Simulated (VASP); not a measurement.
# Ge3WN5 (P-62m) in VASP: single point with PBE

Aim: the single point of Ge3WN5 with PBE.

Everything below comes from runs of VASP 6.6.1. Logs are shortened: lines on timing, memory, paths and dates and some standing lists are left out, and cuts for length are marked.

## (1) The cell of the first run

The structure is hexagonal, space group P-62m (No. 189). Conventional cell: a = 6.633 Å, b = 6.633 Å, c = 2.751 Å, α = 90.00°, β = 90.00°, γ = 120.00°. Within 2.8 Å of Ge (site symmetry m2m) lie 6 N at 2.08 to 2.37 Å and 2 Ge at 2.75 Å. W (site symmetry -62m) has 6 N at 2.05 Å and 2 W at 2.75 Å within 2.8 Å. Within 2.8 Å of N (site symmetry m2m) lie 2 W at 2.05 Å and 2 Ge at 2.08 Å and 6 N at 2.63 to 2.75 Å. Within 3.1 Å of N (site symmetry -6) lie 6 Ge at 2.37 Å and 5 N at 2.63 to 2.75 Å.

## (2) Single point, PBE

File INCAR:

```
PREC = Accurate ; ENCUT = 600
EDIFF = 1E-6 ; ISMEAR = 0
SIGMA = 0.1 ; LREAL = False
LASPH = True ; NELM = 120
ALGO = Normal ; ISIF = 2
LWAVE = False ; LCHARG = False
GGA = PE ; NBANDS = 50
GGA_COMPAT = False
```

File KPOINTS:

```
Automatic mesh
0
Gamma
  6 6 14
```

File POSCAR:

```
Ge3WN5
1.0
    6.6331451380      0.0000000000      0.0000000000
   -3.3165725690      5.7444721965      0.0000000000
    0.0000000000      0.0000000000      2.7505581626
Ge W N
3 1 5
Direct
    0.4633920124      0.0000000000      0.0000000000
    0.0000000000      0.4633920124      0.0000000000
    0.5366079876      0.5366079876      0.0000000000
    0.0000000000      0.0000000000      0.0000000000
    0.2288146464      0.0000000000      0.5000000000
    0.0000000000      0.2288146464      0.5000000000
    0.7711853536      0.7711853536      0.5000000000
    0.3333333333      0.6666666667      0.5000000000
    0.6666666667      0.3333333333      0.5000000000
```

Potentials or basis: VASP PAW PBE potentials, release 64 (Ge_d, W_sv, N).

The run is started by

```bash
> cat potpaw_PBE.64/Ge_d/POTCAR potpaw_PBE.64/W_sv/POTCAR potpaw_PBE.64/N/POTCAR > POTCAR
> mpirun -np 1 vasp_std > vasp.out
```

OUTCAR:

```text
PREC = Accurate
   ENCUT = 600
   EDIFF = 1E-6
   ISMEAR = 0
   LREAL = False
   LASPH = True
   NELM = 120
   ISIF = 2
   GGA = PE

 ion  position               nearest neighbor table
   1  0.463  0.000  0.000-   5 2.08   5 2.08   4 3.07
   2  0.000  0.463  0.000-   6 2.08   6 2.08   4 3.07
   3  0.537  0.537  0.000-   7 2.08   7 2.08   4 3.07
   4  0.000  0.000  0.000-   5 2.05   5 2.05   7 2.05   6 2.05   6 2.05   7 2.05   1 3.07   2 3.07
                             3 3.07
   5  0.229  0.000  0.500-   4 2.05   4 2.05   1 2.08   1 2.08
   6  0.000  0.229  0.500-   4 2.05   4 2.05   2 2.08   2 2.08
   7  0.771  0.771  0.500-   4 2.05   4 2.05   3 2.08   3 2.08
   8  0.333  0.667  0.500-
   9  0.667  0.333  0.500-

  LATTYP: Found a hexagonal cell.
 ALAT       =     6.6331451380
 C/A-ratio  =     0.4146687741

  Lattice vectors:

 A1 = (   6.6331451380,   0.0000000000,   0.0000000000)
 A2 = (  -3.3165725690,   5.7444721965,   0.0000000000)
 A3 = (   0.0000000000,   0.0000000000,   2.7505581626)

Analysis of symmetry for initial positions (statically):
=====================================================================
 Subroutine PRICEL returns:
 Original cell was already a primitive cell.

 Routine SETGRP: Setting up the symmetry group for a
 hexagonal supercell.

 Subroutine GETGRP returns: Found 12 space group operations
 (whereof 12 operations were pure point group operations)
 out of a pool of 24 trial point group operations.

The static configuration has the point symmetry D_3h.

Analysis of symmetry for dynamics (positions and initial velocities):
=====================================================================
 Subroutine PRICEL returns:
 Original cell was already a primitive cell.

 Routine SETGRP: Setting up the symmetry group for a
 hexagonal supercell.

 Subroutine GETGRP returns: Found 12 space group operations
 (whereof 12 operations were pure point group operations)
 out of a pool of 24 trial point group operations.

The dynamic configuration has the point symmetry D_3h.

 Subroutine INISYM returns: Found 12 space group operations
 (whereof 12 operations are pure point group operations),
 and found     1 'primitive' translations

----------------------------------------------------------------------------------------

                                     Primitive cell

  volume of cell :     104.8070

  direct lattice vectors                    reciprocal lattice vectors
     6.633145138  0.000000000  0.000000000     0.150758046  0.087040198  0.000000000
    -3.316572569  5.744472197  0.000000000     0.000000000  0.174080397  0.000000000
     0.000000000  0.000000000  2.750558163     0.000000000  0.000000000  0.363562572

  length of vectors
     6.633145138  6.633145138  2.750558163     0.174080397  0.174080397  0.363562572

  position of ions in fractional coordinates (direct lattice)
     0.463392012  0.000000000  0.000000000
     1.000000000  0.463392012  0.000000000
     0.536607988  0.536607988  0.000000000
     0.000000000  0.000000000  0.000000000
     0.228814646  0.000000000  0.500000000
     1.000000000  0.228814646  0.500000000
     0.771185354  0.771185354  0.500000000
     0.333333333  0.666666667  0.500000000
     0.666666667  0.333333333  0.500000000

  ion indices of the primitive-cell ions
   primitive index   ion index
                 1           1
                 2           2
                 3           3
                 4           4
                 5           5
                 6           6
                 7           7
                 8           8
                 9           9

----------------------------------------------------------------------------------------

 KPOINTS: Automatic mesh

Automatic generation of k-mesh.
 Grid dimensions read from file:
 generate k-points for:    6    6   14

 Generating k-lattice:

  Cartesian coordinates                     Fractional coordinates (reciprocal lattice)
     0.025126341  0.014506700  0.000000000     0.166666667 -0.000000000  0.000000000
     0.000000000  0.029013399  0.000000000     0.000000000  0.166666667  0.000000000
     0.000000000  0.000000000  0.025968755     0.000000000  0.000000000  0.071428571

  Length of vectors
     0.029013399  0.029013399  0.025968755

  Shift w.r.t. Gamma in fractional coordinates (k-lattice)
     0.000000000  0.000000000  0.000000000

 Subroutine IBZKPT returns following result:
 ===========================================

 Found     56 irreducible k-points:

 Following reciprocal coordinates:
            Coordinates               Weight
  0.000000  0.000000  0.000000      1.000000
  0.166667  0.000000  0.000000      6.000000
  0.333333  0.000000  0.000000      6.000000
  0.500000 -0.000000  0.000000      3.000000
  0.166667  0.166667  0.000000      6.000000
  0.333333  0.166667  0.000000     12.000000
[... 16 lines left out ...]
  0.166667  0.000000  0.214286     12.000000
  0.333333  0.000000  0.214286     12.000000
 [... further k-points ...]
   k-points           NKPTS =     56   k-points in BZ     NKDIM =     56   number of bands    NBANDS=     50
   number of dos      NEDOS =    301   number of ions     NIONS =      9
   total plane-waves  NPLWV =  69984
   dimension x,y,z NGX =    54 NGY =   54 NGZ =   24
   dimension x,y,z NGXF=   108 NGYF=  108 NGZF=   48
   ions per type =               3   1   5
   NGX,Y,Z   is equivalent  to a cutoff of  13.53, 13.53, 14.51 a.u.
   NGXF,Y,Z  is equivalent  to a cutoff of  27.07, 27.07, 29.01 a.u.
 SYSTEM =  unknown system
   PREC   = accura    normal or accurate (medium, high low for compatibility)
   ISTART =      0    job   : 0-new  1-cont  2-samecut
   ICHARG =      2    charge: 1-file 2-atom 10-const
   ISPIN  =      1    spin polarized calculation?
   LNONCOLLINEAR =      F non collinear calculations
   LSORBIT =      F    spin-orbit coupling
   LASPH  =      T    aspherical Exc in radial PAW
   ENCUT  =  600.0 eV  44.10 Ry    6.64 a.u.  13.25 13.25  5.49*2*pi/ulx,y,z
   NELM   =    120;   NELMIN=  2; NELMDL= -5     # of ELM steps
   EDIFF  = 0.1E-05   stopping-criterion for ELM
   LREAL  =      F    real-space projection
   EDIFFG = 0.1E-04   stopping-criterion for IOM
   NSW    =      0    number of steps for IOM
   IBRION =     -1    ionic relax: 0-MD 1-quasi-New 2-CG
   NFREE  =      0    steps in history (QN), initial steepest desc. (CG)
   ISIF   =      2    stress and relaxation
   ISYM   =      2    0-nonsym 1-usesym 2-fastsym
   POTIM  = 0.5000    time-step for ionic-motion
   TEBEG  =    0.0;   TEEND  =   0.0 temperature during run
   PSTRESS=    0.0 pullay stress
   NELECT =      81.0000    total number of electrons
   NUPDOWN=      -1.0000    fix difference up-down
   EMIN   =  10.00;   EMAX   =-10.00  energy-range for DOS
   EFERMI =   0.00;   METHOD = LEGACY
   ISMEAR =     0;   SIGMA  =   0.10  broadening in eV -4-tet -1-fermi 0-gaus
   EFERMI_NEDOS =   21; number of points for ismear=-14 and -15
   IALGO  =     38    algorithm
   IMIX   =      4    mixing-type and parameters
     AMIX     =   0.40;   BMIX     =  1.00
     AMIX_MAG =   1.60;   BMIX_MAG =  1.00
  volume/ion in A,a.u.               =      11.65        78.59
  Fermi-wavevector in a.u.,A,eV,Ry     =   1.502357  2.839042 30.709373  2.257075
  Thomas-Fermi vector in A             =   2.613608
   LORBIT       =      0    0 simple, 1 ext, 2 COOP (PROOUT), +10 PAW based schemes
   GGA     = PE    functional components
   LHFCALC =     F    Hartree Fock is set to
   AEXX    =    0.0000 exact exchange contribution
   IVDW    =     0    specifies the selected vdW correction
   LEPSILON=     F    determine dielectric tensor
   LRPA    =     F    only Hartree local field effects (RPA)
 non-spin polarized calculation
 Gauss-broadening in eV      SIGMA  =   0.10
  energy-cutoff  :      600.00
  volume of cell :      104.81
 maximum number of plane-waves:      3533
 NGX is ok and might be reduce to    54

 number of electron      81.0000010 magnetization

 Free energy of the ion-electron system (eV)
  ---------------------------------------------------
  ext. energy  EPLUGINS =         0.00000000
  ---------------------------------------------------
  free energy    TOTEN  =       -60.61675466 eV

  energy without entropy =      -60.59937523  energy(sigma->0) =      -60.60806495

 E-fermi :   7.2330     XC(G=0): -12.0192

 val. band max:        7.2269875670   @ k =   0.0000   0.0000   0.2857
 cond. band min:       7.2391636170   @ k =   0.1667   0.1667   0.5000
 fundamental gap:      0.0121760500
 Fermi energy:         7.2329713985

 k-point     1 :       0.0000    0.0000    0.0000
  band No.  band energies     occupation
      1     -67.9444      2.00000
      2     -32.2382      2.00000
      3     -32.2382      2.00000
      4     -31.7319      2.00000
      5     -17.7439      2.00000
      6     -17.7350      2.00000
[... 42 lines left out ...]
     49      12.5007      0.00000
     50      12.5023      0.00000

 k-point     2 :       0.1667    0.0000    0.0000
  band No.  band energies     occupation
      1     -67.9444      2.00000
      2     -32.2382      2.00000
      3     -32.2382      2.00000
      4     -31.7319      2.00000
      5     -17.7433      2.00000
      6     -17.7354      2.00000
[... 42 lines left out ...]
     49      12.2172      0.00000
     50      12.7382      0.00000

 k-point     3 :       0.3333    0.0000    0.0000
  band No.  band energies     occupation
      1     -67.9444      2.00000
      2     -32.2382      2.00000
      3     -32.2382      2.00000
      4     -31.7319      2.00000
      5     -17.7419      2.00000
      6     -17.7366      2.00000
[... 1102 lines left out ...]
     49      12.9524      0.00000
     50      13.0524      0.00000

 k-point    24 :       0.3333    0.0000    0.2143
  band No.  band energies     occupation
      1     -67.9210      2.00000
      2     -32.1844      2.00000
      3     -32.1844      2.00000
      4     -32.1297      2.00000
      5     -17.6714      2.00000
      6     -17.6673      2.00000
[... 42 lines left out ...]
     49      12.8355      0.00000
     50      13.1167      0.00000

 [... further k-points ...]

------------------------ aborting loop because EDIFF is reached ----------------------------------------

  FORCE on cell =-STRESS in cart. coord.  units (eV):
  Direction    XX          YY          ZZ          XY          YZ          ZX
  --------------------------------------------------------------------------------------
  -------------------------------------------------------------------------------------
  Total        0.2170478      0.2170478      0.4934604      0.0000000      0.0000000     -0.0000000
  in kB        3.3179931      3.3179931      7.5434917      0.0000000      0.0000000     -0.0000000
  external PRESSURE =       4.7264927 kB  Pullay stress =       0.0000000 kB

 VOLUME and BASIS-vectors are now :
 -----------------------------------------------------------------------------
  energy-cutoff  :      600.00
  volume of cell :      104.81
      direct lattice vectors                 reciprocal lattice vectors
     6.633145138  0.000000000  0.000000000     0.150758046  0.087040198  0.000000000
    -3.316572569  5.744472197  0.000000000     0.000000000  0.174080397  0.000000000
     0.000000000  0.000000000  2.750558163     0.000000000  0.000000000  0.363562572

 POSITION                                       TOTAL-FORCE (eV/Angst)
 -----------------------------------------------------------------------------------
      3.07375      0.00000      0.00000         0.017127      0.000000      0.000000
     -1.53687      2.66194      0.00000        -0.008564      0.014832     -0.000000
      1.77970      3.08253      0.00000        -0.008564     -0.014832      0.000000
      0.00000      0.00000      0.00000        -0.000000      0.000000      0.000000
      1.51776      0.00000      1.37528         0.083523      0.000000      0.000000
     -0.75888      1.31442      1.37528        -0.041762      0.072333      0.000000
      2.55769      4.43005      1.37528        -0.041762     -0.072333     -0.000000
     -0.00000      3.82965      1.37528        -0.000000      0.000000      0.000000
      3.31657      1.91482      1.37528        -0.000000      0.000000      0.000000
 -----------------------------------------------------------------------------------
    total drift:                               -0.000000     -0.000000      0.000000

  FREE ENERGIE OF THE ION-ELECTRON SYSTEM (eV)
  ---------------------------------------------------
  free  energy   TOTEN  =       -60.6167546639 eV

  energy  without entropy=      -60.5993752348  energy(sigma->0) =      -60.60806495
```

Run time: 7.1 min. Hardware: 1 thread of Intel Xeon 8481C, shared host; peak memory 0.45 GiB.

Results:

* Free energy: -60.6168 eV
* Pressure: 0.5 GPa
* Largest force: 0.084 eV/Å
* Band gap on the k mesh: zero (an odd number of electrons rules out a gap without spin polarisation)

Forces on the atoms (eV/Å):
```
Ge   0.017  0.000  0.000
Ge  -0.009  0.015  0.000
Ge  -0.009 -0.015  0.000
W    0.000  0.000  0.000
N    0.084  0.000  0.000
N   -0.042  0.072  0.000
N   -0.042 -0.072  0.000
N    0.000  0.000  0.000
N    0.000  0.000  0.000
```

Caveat: spin-orbit coupling is left out, which moves the levels of the heavy elements; an odd number of electrons without spin polarisation forces a metal; a magnetic or distorted state may lie lower.
